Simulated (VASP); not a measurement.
Here is a VASP 6.6.1 calculation.

INCAR

```
PREC = Accurate
ENCUT = 520
EDIFF = 1E-6
ISMEAR = 0
SIGMA = 0.1
LREAL = False
LASPH = True
NELM = 100
ALGO = Normal
ISIF = 2
LWAVE = False
LCHARG = False
GGA = PS
IBRION = 2
NSW = 60
EDIFFG = -0.002
```

Contents of KPOINTS:

```
Automatic mesh
0
Gamma
  10 10 10
```

POSCAR

```
GaSb
1.0
    0.0244453635      3.0495590992      3.0251137357
    3.0495590992      0.0244453635      3.0251137357
    3.0740044627      3.0740044627      0.0000000000
Ga Sb
1 1
Direct
    0.0000000000      0.0000000000      0.0000000000
    0.2500000000      0.2500000000      0.2500000000
```

Potentials or basis: VASP PAW PBE potentials, release 64 (Ga_d, Sb).

Command:

```bash
$ cat potpaw_PBE.64/Ga_d/POTCAR potpaw_PBE.64/Sb/POTCAR > POTCAR
$ mpirun -np 1 vasp_std > vasp.out
```

Q: Predict the energy gained by relaxing.

A: 0.5 meV/atom.

Q: What does it give for the band gap on the k mesh?

A: 0.07 eV, direct.

Stress tensor (GPa, compression positive):
```
 0.73 -0.64  0.00
-0.64  0.73  0.00
 0.00  0.00  1.07
```

Caveat: the cell differs from its parent crystal (strained cell); the PAW data sets were made with another functional, which shifts forces and pressure a little; spin-orbit coupling is left out, which moves the levels of the heavy elements. A k mesh can miss the band edges.

Cost: the PBEsol relaxation behind this (2 atoms in its input) needed 64 s of wall time on one MPI rank of Intel Xeon Platinum 8559C (Emerald Rapids). The host was shared with other jobs.
